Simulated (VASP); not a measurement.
# C in VASP: relaxation of cell and atoms with LDA

Aim: the relaxation of cell and atoms of C with LDA.

Program: VASP 6.6.1. These are calculated values, not measurements. Logs are shortened: lines on timing, memory, paths and dates and some standing lists are left out, and cuts for length are marked.

**1. The cell of the first run**

The cell holds a slab with vacuum, 2 atoms: a = 2.456 Å, b = 2.456 Å, c = 8.524 Å, α = 90.00°, β = 90.00°, γ = 120.00°.

**2. Relaxation of cell and atoms, LDA**

Contents of INCAR:

```
ALGO = Normal ; EDIFF = 1E-7
EDIFFG = -0.01 ; ENCUT = 1300
GGA = CA ; GGA_COMPAT = F
IBRION = 2 ; ISIF = 3
ISMEAR = -1 ; LASPH = T
LCHARG = F ; LREAL = F
LWAVE = F ; NELM = 120
NELMIN = 4 ; NSW = 80
PREC = Accurate ; SIGMA = 0.1
```

Contents of KPOINTS:

```
k-points
0
Gamma
  15 15 4
```

Contents of POSCAR:

```
C
1.0
    2.4561700000      0.0000000000      0.0000000000
   -1.2280850000      2.1271060000      0.0000000000
    0.0000000000      0.0000000000      8.5238030000
C
2
Direct
    0.3333333333      0.6666666667      0.0000000000
    0.6666666667      0.3333333333      0.0000000000
```

Potentials or basis: VASP PAW LDA potentials, release 64 (C_h).

Launch:

```sh
$ cat potpaw_LDA.64/C_h/POTCAR > POTCAR
$ mpirun -np 1 vasp_std > vasp.out
```

OUTCAR:

```text
EDIFF = 1E-7
   EDIFFG = -0.01
   ENCUT = 1300
   GGA = CA
   IBRION = 2
   ISIF = 3
   ISMEAR = -1
   LASPH = T
   LREAL = F
   NELM = 120
   NELMIN = 4
   NSW = 80
   PREC = Accurate

 ion  position               nearest neighbor table
   1  0.333  0.667  0.000-   2 1.42   2 1.42   2 1.42
   2  0.667  0.333  0.000-   1 1.42   1 1.42   1 1.42

  LATTYP: Found a hexagonal cell.
 ALAT       =     2.4561700000
 C/A-ratio  =     3.4703636149

  Lattice vectors:

 A1 = (   2.4561700000,   0.0000000000,   0.0000000000)
 A2 = (  -1.2280850000,   2.1271060000,   0.0000000000)
 A3 = (   0.0000000000,   0.0000000000,   8.5238030000)

Analysis of symmetry for initial positions (statically):
=====================================================================
 Subroutine PRICEL returns:
 Original cell was already a primitive cell.

 Routine SETGRP: Setting up the symmetry group for a
 hexagonal supercell.

 Subroutine GETGRP returns: Found 24 space group operations
 (whereof 24 operations were pure point group operations)
 out of a pool of 24 trial point group operations.

The static configuration has the point symmetry D_6h.

Analysis of symmetry for dynamics (positions and initial velocities):
=====================================================================
 Subroutine PRICEL returns:
 Original cell was already a primitive cell.

 Routine SETGRP: Setting up the symmetry group for a
 hexagonal supercell.

 Subroutine GETGRP returns: Found 24 space group operations
 (whereof 24 operations were pure point group operations)
 out of a pool of 24 trial point group operations.

The dynamic configuration has the point symmetry D_6h.

 Subroutine INISYM returns: Found 24 space group operations
 (whereof 24 operations are pure point group operations),
 and found     1 'primitive' translations

----------------------------------------------------------------------------------------

                                     Primitive cell

  volume of cell :      44.5329

  direct lattice vectors                    reciprocal lattice vectors
     2.456170000  0.000000000  0.000000000     0.407137942  0.235061158  0.000000000
    -1.228085000  2.127106000  0.000000000     0.000000000  0.470122316  0.000000000
     0.000000000  0.000000000  8.523803000     0.000000000  0.000000000  0.117318526

[... 96 lines left out ...]
   EMIN   =  10.00;   EMAX   =-10.00  energy-range for DOS
   EFERMI =   0.00;   METHOD = LEGACY
   ISMEAR =    -1;   SIGMA  =   0.10  broadening in eV -4-tet -1-fermi 0-gaus
   EFERMI_NEDOS =   21; number of points for ismear=-14 and -15
   IALGO  =     38    algorithm
   IMIX   =      4    mixing-type and parameters
     AMIX     =   0.40;   BMIX     =  1.00
     AMIX_MAG =   1.60;   BMIX_MAG =  1.00
  volume/ion in A,a.u.               =      22.27       150.26
  Fermi-wavevector in a.u.,A,eV,Ry     =   0.923729  1.745594 11.609511  0.853275
  Thomas-Fermi vector in A             =   2.049397
   LORBIT       =      0    0 simple, 1 ext, 2 COOP (PROOUT), +10 PAW based schemes
   GGA     = CA    functional components
   LHFCALC =     F    Hartree Fock is set to
   AEXX    =    0.0000 exact exchange contribution
   IVDW    =     0    specifies the selected vdW correction
   LEPSILON=     F    determine dielectric tensor
   LRPA    =     F    only Hartree local field effects (RPA)
 conjugate gradient relaxation of ions
 non-spin polarized calculation
  energy-cutoff  :     1300.00
  volume of cell :       44.53
 maximum number of plane-waves:      4774
 NGX is ok and might be reduce to    30

--------------------------------------- Ionic step        1  -------------------------------------------

 number of electron       8.0000000 magnetization

 Free energy of the ion-electron system (eV)
  ---------------------------------------------------
  ext. energy  EPLUGINS =         0.00000000
  ---------------------------------------------------
  free energy    TOTEN  =       -20.19521752 eV

  energy without entropy =      -20.19274707  energy(sigma->0) =      -20.19398229

------------------------ aborting loop because EDIFF is reached ----------------------------------------

  FORCE on cell =-STRESS in cart. coord.  units (eV):
  Direction    XX          YY          ZZ          XY          YZ          ZX
  --------------------------------------------------------------------------------------
  -------------------------------------------------------------------------------------
  Total       -0.5694982     -0.5694984     -0.0164633      0.0000000     -0.0000000      0.0000000
  in kB      -20.4890584    -20.4890658     -0.5923071      0.0000000     -0.0000000      0.0000000
  external PRESSURE =     -13.8568104 kB  Pullay stress =       0.0000000 kB
[... 59 lines left out ...]
--------------------------------------- Ionic step        3  -------------------------------------------

 number of electron       8.0000000 magnetization

 Free energy of the ion-electron system (eV)
  ---------------------------------------------------
  ext. energy  EPLUGINS =         0.00000000
  ---------------------------------------------------
  free energy    TOTEN  =       -20.19755909 eV

  energy without entropy =      -20.19508919  energy(sigma->0) =      -20.19632414

 E-fermi :  -0.5547     XC(G=0):  -5.1564

 val. band max:       -0.5547101457   @ k =   0.3333   0.3333   0.5000
 cond. band min:      -0.5546905251   @ k =   0.3333   0.3333   0.2500
 fundamental gap:      0.0000196207
 Fermi energy:        -0.5546916457

 k-point     1 :       0.0000    0.0000    0.0000
  band No.  band energies     occupation
      1     -20.0417      2.00000
      2      -8.3572      2.00000
      3      -3.5792      2.00000
      4      -3.5792      2.00000
      5       2.5484      0.00000
      6       4.8919      0.00000
      7       6.5145      0.00000
      8       7.8692      0.00000
[... 243 lines left out ...]
 k-point    24 :       0.4000    0.2000    0.0000
  band No.  band energies     occupation
      1     -14.0662      2.00000
      2     -13.2569      2.00000
      3      -9.4620      2.00000
      4      -2.0817      2.00000
      5       0.7411      0.00000
      6      10.5269      0.00000
      7      10.7259      0.00000
      8      11.3440      0.00000

 [... further k-points ...]

------------------------ aborting loop because EDIFF is reached ----------------------------------------

  FORCE on cell =-STRESS in cart. coord.  units (eV):
  Direction    XX          YY          ZZ          XY          YZ          ZX
  --------------------------------------------------------------------------------------
  -------------------------------------------------------------------------------------
  Total       -0.0060142     -0.0060142     -0.0166870     -0.0000000      0.0000000      0.0000000
  in kB       -0.2181618     -0.2181619     -0.6053124     -0.0000000      0.0000000      0.0000000
  external PRESSURE =      -0.3472120 kB  Pullay stress =       0.0000000 kB
[... 17 lines left out ...]
  FREE ENERGIE OF THE ION-ELECTRON SYSTEM (eV)
  ---------------------------------------------------
  free  energy   TOTEN  =       -20.1975590890 eV

  energy  without entropy=      -20.1950891921  energy(sigma->0) =      -20.19632414

 reached required accuracy - stopping structural energy minimisation
```

OSZICAR:

```text
N       E                     dE             d eps       ncg     rms          rms(c)
DAV:   1     0.535939602326E+02    0.53594E+02   -0.56594E+03  1296   0.163E+03
DAV:   2    -0.168706244794E+02   -0.70465E+02   -0.65921E+02  1992   0.168E+02
DAV:   3    -0.215869046636E+02   -0.47163E+01   -0.47136E+01  1624   0.670E+01
[... 32 lines left out ...]
DAV:   6    -0.201975387415E+02   -0.19421E-04   -0.24394E-06  1576   0.796E-03    0.140E-03
DAV:   7    -0.201975528961E+02   -0.14155E-04   -0.21711E-06  1512   0.622E-03    0.654E-04
DAV:   8    -0.201975589455E+02   -0.60494E-05   -0.11115E-06  1560   0.398E-03    0.223E-04
DAV:   9    -0.201975590581E+02   -0.11257E-06   -0.90334E-09  1560   0.620E-04    0.744E-05
DAV:  10    -0.201975590890E+02   -0.30880E-07   -0.28842E-09  1576   0.232E-04
   3 F= -.20197559E+02 E0= -.20196324E+02  d E =-.234157E-02
```

CONTCAR:

```text
C
   1.00000000000000
     2.4462353817820937    0.0000000000000000    0.0000000000000000
    -1.2231176908910468    2.1185023635869893    0.0000000000000000
     0.0000000000000000   -0.0000000000000000    8.5228063306507327
  C
     2
Direct
     0.3333333332999970    0.6666666667000030    0.0000000000000000
     0.6666666667000030    0.3333333332999970    0.0000000000000000

  0.00000000E+00  0.00000000E+00  0.00000000E+00
  0.00000000E+00  0.00000000E+00  0.00000000E+00
```

Run time: 2.7 min. Hardware: 1 thread of Intel Xeon Platinum 8488C (Sapphire Rapids), shared host; peak memory 0.27 GiB.

Results:

```
Free energy                           : -20.1976 eV
Relaxed cell                          : a = 2.446 Å, b = 2.446 Å, c = 8.523 Å, α = 90.00°, β = 90.00°, γ = 120.00°
Space group after relaxing (to 0.1 Å) : P6/mmm (No. 191)
Energy gained by relaxing             : 1.2 meV/atom
Ionic steps                           : 3
Band gap on the k mesh                : zero (filled and empty bands touch)
```

Step by step:
| step | energy change (eV) | largest force (eV/Å) | pressure (GPa) | volume (Å³) |
| --- | --- | --- | --- | --- |
| 1 | 0.0000 | 0.0000 | -1.39 | 44.53 |
| 2 | 0.0112 | 0.0000 | 3.43 | 43.30 |
| 3 | -0.0023 | 0.0000 | -0.03 | 44.17 |

Final structure:
```
CELL_PARAMETERS angstrom
2.44624 0.00000 0.00000
-1.22312 2.11850 0.00000
0.00000 0.00000 8.52281
ATOMIC_POSITIONS crystal
C 0.33333 0.66667 0.00000
C 0.66667 0.33333 0.00000
```

Caveat: there is no dipole correction, which matters where the two faces differ; the relaxation moved the vacuum too, so the length across it says nothing of the material.
